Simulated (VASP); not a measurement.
Here is a VASP 6.6.1 calculation.

INCAR

```
SYSTEM = KF
PREC     = Accurate       ! precision mode
ENCUT    = 600            ! plane-wave cutoff, eV
EDIFF    = 1E-7           ! SCF threshold, eV
ISMEAR   = 0              ! smearing method
SIGMA    = 0.02           ! smearing width, eV
LREAL    = .FALSE.        ! projectors in reciprocal space
LASPH    = .TRUE.         ! aspherical terms in the spheres
NELM     = 120            ! most SCF steps
ALGO     = Normal         ! electronic algorithm
ISIF     = 3              ! what is computed and relaxed
LWAVE    = .FALSE.        ! write WAVECAR
LCHARG   = .FALSE.        ! write CHGCAR
IBRION   = 2              ! ionic algorithm
NSW      = 100            ! ionic steps
EDIFFG   = -0.002         ! ionic threshold
GGA_COMPAT= .FALSE.      
NELMIN   = 4
```

Contents of KPOINTS:

```
regular mesh
0
G
  8 8 8
  0 0 0
```

Contents of POSCAR:

```
KF
1.0
    0.0000000000      2.6544134000      2.6544134000
    2.6544134000      0.0000000000      2.6544134000
    2.6544134000      2.6544134000      0.0000000000
K F
1 1
Direct
    0.0000000000      0.0000000000      0.0000000000
    0.5000000000      0.5000000000      0.5000000000
```

Potentials or basis: VASP PAW LDA potentials, release 64 (K_sv, F).

Command:

```console
$ cat potpaw_LDA.64/K_sv/POTCAR potpaw_LDA.64/F/POTCAR > POTCAR
$ mpirun -np 1 vasp_std > vasp.out
```

(1) What does it give for the relaxed cell?

(2) Estimate the band gap on the k mesh.

(3) What does it give for the space group after relaxing (to 0.1 Å)?

(4) What does it give for the relaxed volume?

## Answers

(1) a = 3.654 Å, b = 3.654 Å, c = 3.654 Å, α = 60.00°, β = 60.00°, γ = 60.00°.

(2) 6.33 eV.

(3) Fm-3m (No. 225).

(4) 17.25 Å³/atom.

Run time: the LDA cell relaxation behind this (2 atoms in its input) took 42 s of wall time on one MPI rank of Intel Xeon 8481C. The host was shared with other jobs.
